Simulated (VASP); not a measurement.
Here is a VASP 6.6.1 calculation.

Contents of INCAR:

```
PREC = Accurate
ENCUT = 400
EDIFF = 1E-6
ISMEAR = 0
SIGMA = 0.02
LREAL = F
LASPH = T
NELM = 120
ALGO = Normal
ISIF = 2
LWAVE = F
LCHARG = F
LDIPOL = T
IDIPOL = 3
DIPOL = 0.5 0.5 0.500
GGA = PE
IVDW = 12
NBANDS = 20
GGA_COMPAT = F
NELMDL = -8
```

KPOINTS

```
Automatic mesh
0
Gamma
  9 9 1
```

The input POSCAR:

```
Te2W
1.0
    3.5100000000      0.0000000000      0.0000000000
   -1.7550000000      3.0397491673      0.0000000000
    0.0000000000      0.0000000000     32.0000000000
W Te
1 2
Direct
    0.0000000000      0.0000000000      0.5000000000
    0.3333333333      0.6666666667      0.5532968750
    0.3333333333      0.6666666667      0.4467031250
```

Potentials or basis: VASP PAW PBE potentials, release 64 (W_sv, Te).

Run with:

```sh
$ cat potpaw_PBE.64/W_sv/POTCAR potpaw_PBE.64/Te/POTCAR > POTCAR
$ mpirun -np 1 vasp_std > vasp.out
```

(1) What does it give for the band gap on the k mesh?

(2) What does it give for the dispersion energy per atom?

(3) What does it give for the largest force?

Results:

(1) 0.95 eV.

(2) -0.399 eV.

(3) 2.055 eV/Å.

Caveat: spin-orbit coupling is left out, which moves the levels of the heavy elements.

The PBE+D3(BJ) single point behind this (3 atoms in its input) took 1.8 min of wall time on one MPI rank of Intel Xeon (Emerald Rapids). The host was shared, so the time is rough.
